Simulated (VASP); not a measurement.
# Ni (Fm-3m) in VASP: single point with PBE

Aim: the single point of Ni with PBE.

Everything below comes from runs of VASP 6.6.1. Logs are shortened: lines on timing, memory, paths and dates and some standing lists are left out, and cuts for length are marked.

## 1. The cell of the first run

Symmetry: Fm-3m, No. 225, cubic system. The conventional cell has a = 3.536 Å, b = 3.536 Å, c = 3.536 Å, α = 90.00°, β = 90.00°, γ = 90.00°. Ni (site symmetry m-3m) has 12 Ni at 2.50 Å within 3.3 Å.

## 2. Single point, PBE

Contents of INCAR:

```
PREC = Accurate
ENCUT = 520
EDIFF = 1E-7
ISMEAR = -1
SIGMA = 0.05
LREAL = False
LASPH = True
NELM = 60
ALGO = Normal
ISIF = 2
LWAVE = False
LCHARG = True
GGA = PE
LELF = True
LVHAR = True
ISYM = 0
NBANDS = 17
```

Contents of KPOINTS:

```
Automatic mesh
0
Gamma
  8 13 10
```

Contents of POSCAR:

```
Ni
1.0
   -1.7680500000     -3.5361000000     -1.7680500000
   -1.7680500000      0.0000000000     -1.7680500000
    1.7680500000      0.0000000000     -1.7680500000
Ni
2
Direct
    0.0000000000      0.0000000000      0.0000000000
    0.5000000000      0.0000000000      0.5000000000
```

Potentials or basis: VASP PAW PBE potentials, release 64 (Ni).

The run is started by

```
> cat potpaw_PBE.64/Ni/POTCAR > POTCAR
> mpirun -np 1 vasp_std > vasp.out
```

OUTCAR:

```text
PREC = Accurate
   ENCUT = 520
   EDIFF = 1E-7
   ISMEAR = -1
   LREAL = False
   LASPH = True
   NELM = 60
   ISIF = 2
   GGA = PE
   ISYM = 0

 ion  position               nearest neighbor table
   1  0.000  0.000  0.000-   2 2.50   2 2.50   2 2.50   2 2.50   2 2.50   2 2.50   2 2.50   2 2.50

   2  0.500  0.000  0.500-   1 2.50   1 2.50   1 2.50   1 2.50   1 2.50   1 2.50   1 2.50   1 2.50

IMPORTANT INFORMATION: All symmetrisations will be switched off!
NOSYMM: (Re-)initialisation of all symmetry stuff for point group C_1.

----------------------------------------------------------------------------------------

                                     Primitive cell

  volume of cell :      22.1077

  direct lattice vectors                    reciprocal lattice vectors
    -1.768050000 -3.536100000 -1.768050000     0.000000000 -0.282797432  0.000000000
    -1.768050000  0.000000000 -1.768050000    -0.282797432  0.282797432 -0.282797432
     1.768050000  0.000000000 -1.768050000     0.282797432  0.000000000 -0.282797432

  length of vectors
     4.330820340  2.500400289  2.500400289     0.282797432  0.489819521  0.399935964

  position of ions in fractional coordinates (direct lattice)
     0.000000000  0.000000000  0.000000000
     0.500000000  0.000000000  0.500000000

  ion indices of the primitive-cell ions
   primitive index   ion index
                 1           1
                 2           2

----------------------------------------------------------------------------------------

 KPOINTS: Automatic mesh

Automatic generation of k-mesh.
 Grid dimensions read from file:
 generate k-points for:    8   13   10

 Generating k-lattice:

  Cartesian coordinates                     Fractional coordinates (reciprocal lattice)
     0.000000000 -0.035349679  0.000000000     0.125000000  0.000000000  0.000000000
    -0.021753649  0.021753649 -0.021753649     0.000000000  0.076923077  0.000000000
     0.028279743  0.000000000 -0.028279743     0.000000000  0.000000000  0.100000000

  Length of vectors
     0.035349679  0.037678425  0.039993596

  Shift w.r.t. Gamma in fractional coordinates (k-lattice)
     0.000000000  0.000000000  0.000000000

 -----------------------------------------------------------------------------
|                                                                             |
|           W    W    AA    RRRRR   N    N  II  N    N   GGGG   !!!           |
|           W    W   A  A   R    R  NN   N  II  NN   N  G    G  !!!           |
[... 62 lines left out ...]
   ISPIN  =      1    spin polarized calculation?
   LNONCOLLINEAR =      F non collinear calculations
   LSORBIT =      F    spin-orbit coupling
   LASPH  =      T    aspherical Exc in radial PAW
   ENCUT  =  520.0 eV  38.22 Ry    6.18 a.u.   8.05  4.65  4.65*2*pi/ulx,y,z
   NELM   =     60;   NELMIN=  2; NELMDL= -5     # of ELM steps
   EDIFF  = 0.1E-06   stopping-criterion for ELM
   LREAL  =      F    real-space projection
   EDIFFG = 0.1E-05   stopping-criterion for IOM
   NSW    =      0    number of steps for IOM
   IBRION =     -1    ionic relax: 0-MD 1-quasi-New 2-CG
   NFREE  =      0    steps in history (QN), initial steepest desc. (CG)
   ISIF   =      2    stress and relaxation
   ISYM   =      0    0-nonsym 1-usesym 2-fastsym
   POTIM  = 0.5000    time-step for ionic-motion
   TEBEG  =    0.0;   TEEND  =   0.0 temperature during run
   PSTRESS=    0.0 pullay stress
   NELECT =      20.0000    total number of electrons
   NUPDOWN=      -1.0000    fix difference up-down
   EMIN   =  10.00;   EMAX   =-10.00  energy-range for DOS
   EFERMI =   0.00;   METHOD = LEGACY
   ISMEAR =    -1;   SIGMA  =   0.05  broadening in eV -4-tet -1-fermi 0-gaus
   EFERMI_NEDOS =   21; number of points for ismear=-14 and -15
   IALGO  =     38    algorithm
   IMIX   =      4    mixing-type and parameters
     AMIX     =   0.40;   BMIX     =  1.00
     AMIX_MAG =   1.60;   BMIX_MAG =  1.00
  volume/ion in A,a.u.               =      11.05        74.60
  Fermi-wavevector in a.u.,A,eV,Ry     =   1.583326  2.992052 34.108726  2.506921
  Thomas-Fermi vector in A             =   2.683113
   LORBIT       =      0    0 simple, 1 ext, 2 COOP (PROOUT), +10 PAW based schemes
   GGA     = PE    functional components
   LHFCALC =     F    Hartree Fock is set to
   AEXX    =    0.0000 exact exchange contribution
   IVDW    =     0    specifies the selected vdW correction
   LEPSILON=     F    determine dielectric tensor
   LRPA    =     F    only Hartree local field effects (RPA)
 non-spin polarized calculation
  energy-cutoff  :      520.00
  volume of cell :       22.11
 maximum number of plane-waves:       613
   NGX = 17   NGY =  9   NGZ =  9

 number of electron      19.9999987 magnetization

 Free energy of the ion-electron system (eV)
  ---------------------------------------------------
  ext. energy  EPLUGINS =         0.00000000
  ---------------------------------------------------
  free energy    TOTEN  =       -10.84944559 eV

  energy without entropy =      -10.79136347  energy(sigma->0) =      -10.82040453

 E-fermi :   8.9674     XC(G=0): -13.1600

 val. band max:        8.9663433312   @ k =   0.0000   0.0000   0.2000
 cond. band min:       8.9691928589   @ k =  -0.2500   0.0000   0.3000
 fundamental gap:      0.0028495277
 Fermi energy:         8.9674316859

 k-point     1 :       0.0000    0.0000    0.0000
  band No.  band energies     occupation
      1       0.2354      2.00000
      2       4.7913      2.00000
      3       5.3706      2.00000
      4       7.1600      2.00000
      5       7.1614      2.00000
      6       7.1616      2.00000
[... 457 lines left out ...]
      4       6.8227      2.00000
      5       7.3720      2.00000
      6       7.4336      2.00000
[... 9 lines left out ...]
     16      28.1918      0.00000
     17      29.3724      0.00000

 [... further k-points ...]
[... 5 lines left out ...]
  --------------------------------------------------------------------------------------
  -------------------------------------------------------------------------------------
  Total       -0.5483371     -0.5088712     -0.5483369     -0.0016682     -0.0016682     -0.0023121
  in kB      -39.7387860    -36.8786380    -39.7387719     -0.1208975     -0.1208970     -0.1675632
  external PRESSURE =     -38.7853987 kB  Pullay stress =       0.0000000 kB

 VOLUME and BASIS-vectors are now :
 -----------------------------------------------------------------------------
  energy-cutoff  :      520.00
  volume of cell :       22.11
      direct lattice vectors                 reciprocal lattice vectors
    -1.768050000 -3.536100000 -1.768050000     0.000000000 -0.282797432  0.000000000
    -1.768050000  0.000000000 -1.768050000    -0.282797432  0.282797432 -0.282797432
     1.768050000  0.000000000 -1.768050000     0.282797432  0.000000000 -0.282797432

 POSITION                                       TOTAL-FORCE (eV/Angst)
 -----------------------------------------------------------------------------------
      0.00000      0.00000      0.00000        -0.000000      0.000000      0.000000
      0.00000     -1.76805     -1.76805         0.000000     -0.000000     -0.000000
 -----------------------------------------------------------------------------------
    total drift:                                0.000000     -0.000000     -0.000000

  FREE ENERGIE OF THE ION-ELECTRON SYSTEM (eV)
  ---------------------------------------------------
  free  energy   TOTEN  =       -10.8494455925 eV

  energy  without entropy=      -10.7913634714  energy(sigma->0) =      -10.82040453
```

OSZICAR:

```text
N       E                     dE             d eps       ncg     rms          rms(c)
DAV:   1     0.878921659620E+02    0.87892E+02   -0.93775E+03 18860   0.166E+03
DAV:   2    -0.980557292162E+01   -0.97698E+02   -0.92045E+02 17850   0.253E+02
DAV:   3    -0.128963373681E+02   -0.30908E+01   -0.30100E+01 19721   0.595E+01
DAV:   4    -0.129371370065E+02   -0.40800E-01   -0.40776E-01 23151   0.576E+00
DAV:   5    -0.129379692362E+02   -0.83223E-03   -0.83219E-03 20456   0.735E-01    0.135E+01
DAV:   6    -0.116051020283E+02    0.13329E+01   -0.11296E+01 18753   0.715E+01    0.860E+00
DAV:   7    -0.108832368229E+02    0.72187E+00   -0.23459E+00 18782   0.299E+01    0.228E+00
DAV:   8    -0.108533642123E+02    0.29873E-01   -0.15973E-02 27094   0.193E+00    0.698E-01
DAV:   9    -0.108519810729E+02    0.13831E-02   -0.65225E-03 27077   0.180E+00    0.640E-01
DAV:  10    -0.108494642113E+02    0.25169E-02   -0.40208E-03 26692   0.150E+00    0.598E-02
DAV:  11    -0.108494444503E+02    0.19761E-04   -0.19832E-04 20785   0.141E-01    0.485E-02
DAV:  12    -0.108494464332E+02   -0.19828E-05   -0.17006E-05 26256   0.599E-02    0.132E-02
DAV:  13    -0.108494453041E+02    0.11290E-05   -0.14617E-06 20226   0.171E-02    0.385E-03
DAV:  14    -0.108494455372E+02   -0.23308E-06   -0.11249E-07  9677   0.625E-03    0.804E-04
DAV:  15    -0.108494455925E+02   -0.55223E-07   -0.22003E-08  9319   0.190E-03
   1 F= -.10849446E+02 E0= -.10820405E+02  d E =-.580821E-01
```

stdout:

```text
POSCAR found type information on POSCAR Ni
 POSCAR found :  1 types and       2 ions
 scaLAPACK will be used
 LDA part: xc-table for (Slater+PW92), standard interpolation
 -----------------------------------------------------------------------------
|                                                                             |
|           W    W    AA    RRRRR   N    N  II  N    N   GGGG   !!!           |
|           W    W   A  A   R    R  NN   N  II  NN   N  G    G  !!!           |
|           W    W  A    A  R    R  N N  N  II  N N  N  G       !!!           |
|           W WW W  AAAAAA  RRRRR   N  N N  II  N  N N  G  GGG   !            |
|           WW  WW  A    A  R   R   N   NN  II  N   NN  G    G                |
|           W    W  A    A  R    R  N    N  II  N    N   GGGG   !!!           |
|                                                                             |
|     Your reciprocal lattice and k-lattice belong to different lattice       |
|     classes:                                                                |
|                                                                             |
|        The reciprocal lattice is simple tetragonal,                         |
|        whereas your k-lattice is simple monoclinic.                         |
|                                                                             |
|     Results are often still useful ...                                      |
|                                                                             |
 -----------------------------------------------------------------------------

 POSCAR, INCAR and KPOINTS ok, starting setup
 FFT: planning ... GRIDC
 FFT: planning ... GRID_SOFT
 FFT: planning ... GRID
 WAVECAR not read
 entering main loop
```

Wall time 3.5 min (1 thread of Intel Xeon 8259CL, shared host); peak memory 0.27 GiB.

Results:

- Free energy: -10.8494 eV
- Pressure: -3.9 GPa
- Band gap on the k mesh: zero (bands 10 and 11 overlap by 0.69 eV)

Levels at points of the mesh, in eV from the Fermi level:
| k point | band 8 | band 9 | band 10 | band 11 | band 12 | band 13 |
| --- | --- | --- | --- | --- | --- | --- |
| (0.00, 0.00, 0.00) | -0.74 | -0.03 | 0.16 | 0.16 | 2.61 | 9.39 |
| (0.50, 0.00, 0.00) | -0.97 | -0.97 | -0.97 | -0.39 | -0.39 | 19.28 |
| (0.00, 0.00, 0.50) | -1.17 | -0.76 | -0.76 | 1.42 | 1.42 | 11.67 |
| (0.50, 0.00, 0.50) | -0.11 | -0.02 | -0.02 | -0.02 | -0.02 | 5.96 |

Caveat: the cell stands under tension; the run has no spin polarisation. Spin polarisation is off, so any magnetic state and its effect on volume and gap are missing.
